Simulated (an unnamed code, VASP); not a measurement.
**HCl in VASP and in the unnamed code**

Contents of INCAR:

```
  PREC = Accurate
  ENCUT = 520
  EDIFF = 1E-6
  ISMEAR = 0
  SIGMA = 0.15
  LREAL = False
  LASPH = True
  NELM = 80
  ALGO = Normal
  ISIF = 2
  LWAVE = False
  LCHARG = False
  GGA = CA
  NBANDS = 11
```

KPOINTS

```
Automatic mesh
0
Gamma
  16 16 16
```

File POSCAR:

```
HCl
1.0
    0.0000000000      2.8059375000      2.6690625000
    2.8059375000      0.0000000000      2.6690625000
    2.8059375000      2.8059375000      0.0000000000
H Cl
1 1
Direct
    0.0000000000      0.0000000000      0.0000000000
    0.5000000000      0.5000000000      0.5000000000
```

Input for the unnamed code:

```yaml
crystal:
  lattice:
    - [0.0, 2.8059375, 2.6690625]
    - [2.8059375, 0.0, 2.6690625]
    - [2.8059375, 2.8059375, 0.0]
  atoms:
    - { symbol: H, position: [0.0, 0.0, 0.0] }
    - { symbol: Cl, position: [0.5, 0.5, 0.5] }
basis:
  ecutwfc: 420
kpoints:
  mp_grid: { grid: [16, 16, 16] }
hamiltonian:
  xc: lda
scf:
  occupations: { method: gaussian, width: 0.15 }
output:
  forces: true
  stress: true
  eigenvalues: true
```

Change from the starting cell: strain +0.025 along x and y, -0.025 along z, atoms carried along.

Alike in both runs: task single point; functional LDA; k mesh 16 × 16 × 16; occupations gaussian, width 0.15 eV; no spin polarisation.

|  | VASP | unnamed code |
| --- | --- | --- |
| version | VASP 6.6.1 | unnamed code |
| potentials or method | VASP PAW LDA potentials, release 64 (H, Cl) | scalar-relativistic, plane waves, PAW |
| plane-wave cutoff (eV) | 520 | 420 |
| valence electrons in the cell | 8 | 8 |

|  | VASP | unnamed code | unnamed code less VASP |
| --- | --- | --- | --- |
| gap on the k mesh at the Fermi level (eV) | none | none | - |
| pressure (GPa) | -11.2 | -11.1 | +0.07 |
| traceless stress, the component that is largest in VASP (GPa) | -2.55 | -2.55 | +0.004 |

LDA's correlation is that of Perdew and Zunger in VASP and of Perdew and Wang (1992) in the unnamed code. A gap of «none» marks a metal or a gap that the smearing closes.
